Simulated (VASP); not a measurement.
# Al in VASP: notebook

The runs below take Al through single point, with HSE06, PBE+D3(BJ).

All numbers are computed with VASP 6.6.1; they aren't measurements. Logs are shortened: lines on timing, memory, paths and dates and some standing lists are left out, and cuts for length are marked.

### Step 1. The cell of the first run

The typed cell holds 1 atom: a = 2.864 Å, b = 2.863 Å, c = 2.863 Å, α = 120.76°, β = 88.70°, γ = 120.74°.

### Step 2. Single point, HSE06

POSCAR

```
Al
1.0
   -1.4196532422      2.0494018480      1.4091176571
    1.4196710717     -2.0389828493      1.4222287089
    1.4103620038      2.0454462034     -1.4222454583
Al
1
Direct
    0.0000000000      0.0000000000      0.0000000000
```

INCAR.step1

```
SYSTEM = Al
PREC = Accurate
ENCUT = 520
EDIFF = 1E-5
ISMEAR = -1
SIGMA = 0.05
LREAL = .FALSE.
LASPH = .TRUE.
NELM = 100
ALGO = Normal
ISIF = 2
LWAVE = .TRUE.
LCHARG = .FALSE.
NBANDS = 8
GGA = PE
```

INCAR.step2

```
SYSTEM = Al
PREC = Accurate
ENCUT = 520
EDIFF = 1E-7
ISMEAR = -1
SIGMA = 0.05
LREAL = .FALSE.
LASPH = .TRUE.
NELM = 100
ALGO = Normal
ISIF = 2
LWAVE = .FALSE.
LCHARG = .FALSE.
GGA = PE
LHFCALC = .TRUE.
HFSCREEN = 0.2079
PRECFOCK = Normal
NBANDS = 8
ISTART = 1
```

KPOINTS

```
regular mesh
0
G
  6 6 6
  0 0 0
```

Potentials or basis: VASP PAW PBE potentials, release 64 (Al).

Launch:

```console
> cat potpaw_PBE.64/Al/POTCAR > POTCAR
> cp INCAR.step1 INCAR
> mpirun -np 1 vasp_std > vasp.out
> cp INCAR.step2 INCAR
> mpirun -np 1 vasp_std > vasp.out
```

OUTCAR:

```text
SYSTEM = Al
   PREC = Accurate
   ENCUT = 520
   EDIFF = 1E-7
   ISMEAR = -1
   LREAL = .FALSE.
   LASPH = .TRUE.
   NELM = 100
   ISIF = 2
   GGA = PE
   LHFCALC = .TRUE.
   HFSCREEN = 0.2079
   PRECFOCK = Normal
   ISTART = 1

 ion  position               nearest neighbor table
   1  0.000  0.000  0.000-

  LATTYP: Found a base centered monoclinic cell.
 ALAT       =     9.4278708222
 B/A-ratio  =     0.3001781112
 C/A-ratio  =     0.3003186605
 COS(beta)  =    -0.9007501392

  Lattice vectors:

 A1 = (   1.4103441743,   2.0350272047,  -4.2535918243)
 A2 = (  -1.4196889012,   2.0285638506,  -4.2535750749)
 A3 = (   0.0000178295,   0.0104189987,   2.8313463660)

Analysis of symmetry for initial positions (statically):
=====================================================================
 Subroutine PRICEL returns:
 Original cell was already a primitive cell.

 Routine SETGRP: Setting up the symmetry group for a
 base centered monoclinic supercell.

 Subroutine GETGRP returns: Found  4 space group operations
 (whereof  4 operations were pure point group operations)
 out of a pool of  4 trial point group operations.

The static configuration has the point symmetry C_2h.

Analysis of symmetry for dynamics (positions and initial velocities):
=====================================================================
 Subroutine PRICEL returns:
 Original cell was already a primitive cell.

 Routine SETGRP: Setting up the symmetry group for a
 base centered monoclinic supercell.

 Subroutine GETGRP returns: Found  4 space group operations
 (whereof  4 operations were pure point group operations)
 out of a pool of  4 trial point group operations.

The dynamic configuration has the point symmetry C_2h.

 Subroutine INISYM returns: Found  4 space group operations
 (whereof  4 operations are pure point group operations),
 and found     1 'primitive' translations

----------------------------------------------------------------------------------------

                                     Primitive cell

  volume of cell :      16.4059

  direct lattice vectors                    reciprocal lattice vectors
    -1.419653242  2.049401848  1.409117657    -0.000558227  0.245337444  0.352286054
     1.419671072 -2.038982849  1.422228709     0.353350434  0.001934024  0.353179520
     1.410362004  2.045446203 -1.422245458     0.352793198  0.245006898 -0.000903816

  length of vectors
     2.863752055  2.862804833  2.862822610     0.429297376  0.499595879  0.429525596

  position of ions in fractional coordinates (direct lattice)
     0.000000000  0.000000000  0.000000000

  ion indices of the primitive-cell ions
   primitive index   ion index
                 1           1

----------------------------------------------------------------------------------------

 KPOINTS: regular mesh

Automatic generation of k-mesh.
 Grid dimensions read from file:
 generate k-points for:    6    6    6

 Generating k-lattice:

  Cartesian coordinates                     Fractional coordinates (reciprocal lattice)
    -0.000093038  0.040889574  0.058714342     0.166666667  0.000000000  0.000000000
     0.058891739  0.000322337  0.058863253     0.000000000  0.166666667 -0.000000000
     0.058798866  0.040834483 -0.000150636     0.000000000  0.000000000  0.166666667

  Length of vectors
     0.071549563  0.083265980  0.071587599

  Shift w.r.t. Gamma in fractional coordinates (k-lattice)
     0.000000000  0.000000000  0.000000000

 Subroutine IBZKPT returns following result:
 ===========================================

 Found     68 irreducible k-points:

 Following reciprocal coordinates:
            Coordinates               Weight
  0.000000  0.000000  0.000000      1.000000
  0.166667 -0.000000  0.000000      2.000000
  0.333333  0.000000  0.000000      2.000000
  0.500000 -0.000000 -0.000000      1.000000
  0.000000  0.166667 -0.000000      4.000000
  0.166667  0.166667  0.000000      4.000000
[... 16 lines left out ...]
  0.333333  0.166667  0.166667      2.000000
 -0.166667  0.166667  0.166667      2.000000
 [... further k-points ...]
   k-points           NKPTS =     68   k-points in BZ     NKDIM =    216   number of bands    NBANDS=      8
   number of dos      NEDOS =    301   number of ions     NIONS =      1
   total plane-waves  NPLWV =  13824
   dimension x,y,z NGX =    24 NGY =   24 NGZ =   24
   dimension x,y,z NGXF=    48 NGYF=   48 NGZF=   48
   ions per type =               1
   NGX,Y,Z   is equivalent  to a cutoff of  13.93, 13.94, 13.94 a.u.
   NGXF,Y,Z  is equivalent  to a cutoff of  27.86, 27.87, 27.87 a.u.
 SYSTEM =  Al
   PREC   = accura    normal or accurate (medium, high low for compatibility)
   ISTART =      1    job   : 0-new  1-cont  2-samecut
   ICHARG =      0    charge: 1-file 2-atom 10-const
   ISPIN  =      1    spin polarized calculation?
   LNONCOLLINEAR =      F non collinear calculations
   LSORBIT =      F    spin-orbit coupling
   LASPH  =      T    aspherical Exc in radial PAW
   ENCUT  =  520.0 eV  38.22 Ry    6.18 a.u.   5.32  5.32  5.32*2*pi/ulx,y,z
   NELM   =    100;   NELMIN=  2; NELMDL=  0     # of ELM steps
   EDIFF  = 0.1E-06   stopping-criterion for ELM
   LREAL  =      F    real-space projection
   EDIFFG = 0.1E-05   stopping-criterion for IOM
   NSW    =      0    number of steps for IOM
   IBRION =     -1    ionic relax: 0-MD 1-quasi-New 2-CG
   NFREE  =      0    steps in history (QN), initial steepest desc. (CG)
   ISIF   =      2    stress and relaxation
   ISYM   =      3    0-nonsym 1-usesym 2-fastsym
   POTIM  = 0.5000    time-step for ionic-motion
   TEBEG  =    0.0;   TEEND  =   0.0 temperature during run
   PSTRESS=    0.0 pullay stress
   NELECT =       3.0000    total number of electrons
   NUPDOWN=      -1.0000    fix difference up-down
   EMIN   =  10.00;   EMAX   =-10.00  energy-range for DOS
   EFERMI =   0.00;   METHOD = LEGACY
   ISMEAR =    -1;   SIGMA  =   0.05  broadening in eV -4-tet -1-fermi 0-gaus
   EFERMI_NEDOS =   21; number of points for ismear=-14 and -15
   IALGO  =     38    algorithm
   IMIX   =      1    mixing-type and parameters
     AMIX     =   0.40;   BMIX     =  1.00
     AMIX_MAG =   1.60;   BMIX_MAG =  1.00
  volume/ion in A,a.u.               =      16.41       110.71
  Fermi-wavevector in a.u.,A,eV,Ry     =   0.929213  1.755958 11.747775  0.863437
  Thomas-Fermi vector in A             =   2.055472
   LORBIT       =      0    0 simple, 1 ext, 2 COOP (PROOUT), +10 PAW based schemes
   GGA     = PE    functional components
   LHFCALC =     T    Hartree Fock is set to
   PRECFOCK=normal    Normal, Fast or Accurate (Low or Medium for compatibility)
   ENCUT4O =  -1.0   cutoff for four orbital integrals eV
   NKREDX  =     1    reduce k-point grid by
   NKREDY  =     1    reduce k-point grid by
   NKREDZ  =     1    reduce k-point grid by
   AEXX    =    0.2500 exact exchange contribution
   HFSCREEN=    0.2079 screening length (either q_TF or 0.3 A-1)
   HFSCREENC=   0.2079 screening length for correlation (either q_TF or 0.3 A-1)
   ENCUTFOCK=  -1.0 apply spherical cutoff to Coloumb kernel
   IVDW    =     0    specifies the selected vdW correction
   LEPSILON=     F    determine dielectric tensor
   LRPA    =     F    only Hartree local field effects (RPA)
 non-spin polarized calculation
  energy-cutoff  :      520.00
  volume of cell :       16.41
 maximum number of plane-waves:       452
 NGX is ok and might be reduce to    24

 number of electron       3.0000000 magnetization

 Free energy of the ion-electron system (eV)
  ---------------------------------------------------
  ext. energy  EPLUGINS =         0.00000000
  ---------------------------------------------------
  free energy    TOTEN  =        -4.18070116 eV

  energy without entropy =       -4.17908656  energy(sigma->0) =       -4.17989386

 E-fermi :   8.5306     XC(G=0):  -8.4287

 val. band max:        8.2226491110   @ k =  -0.3333   0.3333   0.3333
 cond. band min:       8.6236417776   @ k =   0.3333   0.0000   0.0000
 fundamental gap:      0.4009926666
 Fermi energy:         8.5306135040

 k-point     1 :       0.0000    0.0000    0.0000
  band No.  band energies     occupation
      1      -4.6929      2.00000
      2      21.6318      0.00000
      3      21.8670      0.00000
      4      21.8826      0.00000
      5      23.3205      0.00000
      6      23.3389      0.00000
      7      23.3971      0.00000
      8      25.5368      0.00000

 k-point     2 :       0.1667   -0.0000    0.0000
  band No.  band energies     occupation
      1      -3.8456      2.00000
      2      15.4187      0.00000
      3      20.3398      0.00000
      4      20.5907      0.00000
      5      23.7517      0.00000
      6      25.0568      0.00000
      7      25.5720      0.00000
      8      26.4908      0.00000

 k-point     3 :       0.3333    0.0000    0.0000
  band No.  band energies     occupation
      1      -1.3140      2.00000
      2       8.6236      0.26927
      3      19.6377      0.00000
      4      20.0546      0.00000
      5      22.1647      0.00000
      6      22.9227      0.00000
      7      23.4734      0.00000
      8      26.6042      0.00000

 k-point     4 :       0.5000   -0.0000   -0.0000
  band No.  band energies     occupation
      1       2.7449      2.00000
      2       3.0264      2.00000
      3      20.2175      0.00000
      4      20.2662      0.00000
      5      20.8225      0.00000
      6      20.8403      0.00000
      7      24.1779      0.00000
      8      24.6089      0.00000

 k-point     5 :       0.0000    0.1667   -0.0000
  band No.  band energies     occupation
      1      -3.5458      2.00000
      2      17.8129      0.00000
      3      17.9945      0.00000
      4      18.0769      0.00000
      5      21.3477      0.00000
      6      21.9303      0.00000
      7      28.5803      0.00000
      8      28.6155      0.00000

 k-point     6 :       0.1667    0.1667    0.0000
  band No.  band energies     occupation
      1      -1.5601      2.00000
      2      11.3873      0.00000
      3      16.7415      0.00000
      4      17.8609      0.00000
      5      18.5627      0.00000
      6      23.5960      0.00000
      7      27.3127      0.00000
      8      29.2984      0.00000

 k-point     7 :       0.3333    0.1667    0.0000
  band No.  band energies     occupation
      1       2.0881      2.00000
      2       5.3396      2.00000
      3      15.2101      0.00000
      4      16.9317      0.00000
      5      18.8944      0.00000
      6      25.0788      0.00000
      7      27.6101      0.00000
      8      29.5545      0.00000
[... 133 lines left out ...]
 k-point    20 :       0.5000    0.5000   -0.0000
  band No.  band energies     occupation
      1       2.7503      2.00000
      2       3.0387      2.00000
      3      20.2075      0.00000
      4      20.2624      0.00000
      5      20.8076      0.00000
      6      20.8237      0.00000
      7      24.1665      0.00000
      8      24.5981      0.00000

 k-point    21 :       0.0000    0.1667    0.1667
  band No.  band energies     occupation
      1      -1.5582      2.00000
      2      11.4030      0.00000
      3      16.7301      0.00000
      4      17.8573      0.00000
      5      18.5508      0.00000
      6      23.5996      0.00000
      7      27.3060      0.00000
      8      29.2896      0.00000

 k-point    22 :       0.1667    0.1667    0.1667
  band No.  band energies     occupation
      1       0.9630      2.00000
      2       9.9968      0.00000
      3      11.7334      0.00000
      4      14.2955      0.00000
      5      21.6235      0.00000
      6      23.3595      0.00000
      7      25.2244      0.00000
      8      32.9876      0.00000

 k-point    23 :       0.3333    0.1667    0.1667
  band No.  band energies     occupation
      1       4.9389      2.00000
      2       5.2749      2.00000
      3      11.5844      0.00000
      4      12.2825      0.00000
      5      22.7119      0.00000
      6      23.3003      0.00000
      7      27.9224      0.00000
      8      29.3867      0.00000

 k-point    24 :      -0.1667    0.1667    0.1667
  band No.  band energies     occupation
      1      -2.4010      2.00000
      2      12.9934      0.00000
      3      14.4201      0.00000
      4      22.0104      0.00000
      5      23.9167      0.00000
      6      23.9454      0.00000
      7      25.0615      0.00000
      8      25.9971      0.00000

 [... further k-points ...]
[... 5 lines left out ...]
  --------------------------------------------------------------------------------------
  -------------------------------------------------------------------------------------
  Total        0.0044353      0.0056207      0.0020955     -0.0000027     -0.0018252      0.0000041
  in kB        0.4331451      0.5489102      0.2046450     -0.0002588     -0.1782431      0.0004049
  external PRESSURE =       0.3955667 kB  Pullay stress =       0.0000000 kB

 VOLUME and BASIS-vectors are now :
 -----------------------------------------------------------------------------
  energy-cutoff  :      520.00
  volume of cell :       16.41
      direct lattice vectors                 reciprocal lattice vectors
    -1.419653242  2.049401848  1.409117657    -0.000558227  0.245337444  0.352286054
     1.419671072 -2.038982849  1.422228709     0.353350434  0.001934024  0.353179520
     1.410362004  2.045446203 -1.422245458     0.352793198  0.245006898 -0.000903816

 POSITION                                       TOTAL-FORCE (eV/Angst)
 -----------------------------------------------------------------------------------
      0.00000      0.00000      0.00000         0.000000     -0.000000     -0.000000
 -----------------------------------------------------------------------------------
    total drift:                               -0.000162     -0.000126      0.000111

  FREE ENERGIE OF THE ION-ELECTRON SYSTEM (eV)
  ---------------------------------------------------
  free  energy   TOTEN  =        -4.1807011615 eV

  energy  without entropy=       -4.1790865629  energy(sigma->0) =       -4.17989386
```

Wall time 4.4 min (1 thread of Intel Xeon Platinum 8259CL at 2.50GHz (Skylake/Cascade Lake), shared host); peak memory 0.23 GiB.

What came out:

- Free energy: -4.1807 eV
- Pressure: 0.0 GPa
- Band gap on the k mesh: zero (an odd number of electrons rules out a gap without spin polarisation)

Caveat: the k points lie up to 0.45 Å⁻¹ apart, too coarse for converged energies and pressures of a metal; the PAW data sets were made with another functional, which shifts forces and pressure a little.

### Step 3. Single point, PBE+D3(BJ)

This run uses another cell than the first one, of 15.80 Å³/atom.

INCAR

```
  ALGO = Normal
  EDIFF = 1E-7
  ENCUT = 520
  GGA = PE
  ISIF = 2
  ISMEAR = -1
  IVDW = 12
  LASPH = T
  LCHARG = F
  LREAL = F
  LWAVE = F
  NBANDS = 8
  NELM = 80
  PREC = Accurate
  SIGMA = 0.05
```

KPOINTS

```
k-points
0
Gamma
  11 12 12
```

POSCAR

```
Al
1.0
   -1.3959896487      1.9628200407      1.3833467693
    1.4208096526     -1.9742548077      1.4398201060
    1.4056721914      1.9971488395     -1.4159888635
Al
1
Direct
    0.0000000000      0.0000000000      0.0000000000
```

Potentials or basis: VASP PAW PBE potentials, release 64 (Al).

Launch:

```console
> cat potpaw_PBE.64/Al/POTCAR > POTCAR
> mpirun -np 1 vasp_std > vasp.out
```

Wall time 26 s (1 thread of Intel Xeon 6975P-C (Granite Rapids), shared host); peak memory 0.2 GiB.

Results (log left out):

* Free energy: -4.0981 eV
* Pressure: -0.1 GPa
* Band gap on the k mesh: zero (an odd number of electrons rules out a gap without spin polarisation)
* Dispersion energy per atom: -0.352 eV

Levels at points of the mesh, in eV from the Fermi level:
| k point | band 1 | band 2 | band 3 | band 4 | band 5 | band 6 |
| --- | --- | --- | --- | --- | --- | --- |
| (0.00, 0.00, 0.00) | -11.40 | 12.70 | 12.76 | 13.24 | 14.41 | 14.72 |
| (0.00, 0.50, 0.00) | -3.16 | -1.82 | 5.42 | 5.75 | 6.37 | 9.76 |
| (0.00, 0.00, 0.50) | -4.78 | -4.51 | 11.43 | 11.71 | 12.14 | 12.35 |
| (0.00, 0.50, 0.50) | -4.78 | -4.51 | 11.43 | 11.71 | 12.14 | 12.36 |

### Step 4. Single point, PBE+D3(BJ)

This run uses another cell than the first one, of 15.86 Å³/atom.

INCAR

```
SYSTEM = Al
ALGO = Fast
EDIFF = 1E-6
ENCUT = 520
GGA = PE
ISIF = 2
ISMEAR = -1
IVDW = 12
LASPH = .TRUE.
LCHARG = .TRUE.
LELF = .TRUE.
LREAL = .FALSE.
LVHAR = .TRUE.
LWAVE = .FALSE.
NBANDS = 8
NELM = 80
PREC = Accurate
SIGMA = 0.05
```

KPOINTS

```
k-points
0
G
  11 12 12
  0 0 0
```

POSCAR

```
Al
1.0
   -1.3975181034      1.9651801785      1.3855199722
    1.4220530261     -1.9767241239      1.4418006371
    1.4079537631      2.0003588457     -1.4182829039
Al
1
Direct
    0.0000000000      0.0000000000      0.0000000000
```

Launch:

```console
> cat potpaw_PBE.64/Al/POTCAR > POTCAR
> mpirun -np 1 vasp_std > vasp.out
```

Wall time 25 s (1 thread of Intel Xeon 6975P-C (Granite Rapids), shared host); peak memory 0.21 GiB.

It converged, with:

* Free energy: -4.0980 eV
* Pressure: -0.4 GPa
* Band gap on the k mesh: zero (an odd number of electrons rules out a gap without spin polarisation)
* Dispersion energy per atom: -0.350 eV

Levels at points of the mesh, in eV from the Fermi level:
```csv
k point,band 1,band 2,band 3,band 4,band 5
"(0.00, 0.00, 0.00)",-11.37,12.67,12.74,13.22,14.35
"(0.00, 0.50, 0.00)",-3.15,-1.81,5.42,5.73,6.35
"(0.00, 0.00, 0.50)",-4.76,-4.50,11.41,11.67,12.12
"(0.00, 0.50, 0.50)",-4.76,-4.50,11.41,11.67,12.12
```

Caveat: three body term missing.

### Step 5. Summary

```csv
level,cell,k mesh,grid for exact exchange (PRECFOCK),share of exact exchange,screening parameter,gap on the mesh (eV),pressure (GPa)
HSE06,"a = 2.864, b = 2.863, c = 2.863 Å, angles 120.8, 88.7, 120.7°, 1 atom",6 × 6 × 6,Normal,0.25,0.2079 1/Å,none,0.0
PBE+D3(BJ),"a = 2.778, b = 2.827, c = 2.823 Å, angles 120.0, 90.0, 119.5°, 1 atom",11 × 12 × 12,-,-,-,none,-0.1
PBE+D3(BJ),"a = 2.781, b = 2.830, c = 2.828 Å, angles 120.0, 90.0, 119.5°, 1 atom",11 × 12 × 12,-,-,-,none,-0.4
```

Alike in all rows: task single point; potentials or basis VASP PAW PBE potentials, release 64 (Al); no spin polarisation; cutoff (eV) 520; smearing fermi-dirac 0.05 eV.

Caveats: some runs use coarse meshes; the PAW data sets were made with another functional, which shifts forces and pressure a little (at least some runs); three body term missing (at least some runs).

Total energies depend on the potentials used, so only differences within one code and one set of settings carry meaning.

The gap in the log of VASP goes by the Fermi energy; the results here count the filled bands.